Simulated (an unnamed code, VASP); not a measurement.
**WSe2: VASP beside the unnamed code**

```
CELL_PARAMETERS angstrom
3.23657 0.00000 0.00000
-1.61828 2.80295 0.00000
0.00000 0.00000 25.16000
ATOMIC_POSITIONS crystal
Se 0.66667 0.33333 0.30616
Se 0.66667 0.33333 0.44022
W 0.33333 0.66667 0.37315
```

Alike in both runs: task single point; functional PBEsol; k mesh 12 × 12 × 1; occupations gaussian, width 0.04 eV; no spin polarisation.

|  | VASP | unnamed code |
| --- | --- | --- |
| version | VASP 6.6.1 | unnamed code |
| potentials or method | VASP PAW PBE potentials, release 64 (Se, W_sv), cutoff 400 eV | scalar-relativistic, plane waves, PAW |
| valence electrons in the cell | 26 | 46 |

|  | VASP | unnamed code | unnamed code less VASP |
| --- | --- | --- | --- |
| gap on the k mesh at the Fermi level (eV) | 1.63 | 1.63 | -0.002 |
| least direct gap on the mesh (eV) | 1.84 | 1.84 | +0.004 |
| rms of the force components (eV/Å) | 0.027 | 0.014 | -0.0131 |

VASP's potentials were made for PBE, not for PBEsol, and the unnamed code warns of the same on its side. VASP's potentials hold 26 valence electrons a cell and the unnamed code's 46, so a difference there can come from the potentials and not from the codes.

Neither program's run includes spin-orbit coupling.

Cost of the runs:

- unnamed code: 15 s of wall time on 2 threads of an Intel Xeon Platinum 8259CL (Skylake/Cascade Lake), started by `dft run input.yaml --threads 2 --pin off --max-ram 5120MiB --backend cpu --events-out ev --progress --plain --runs-dir out`.

Each time is that of a single run on a shared host, so it is rough. A run may also have computed things that aren't shown. The unnamed code was a development build.
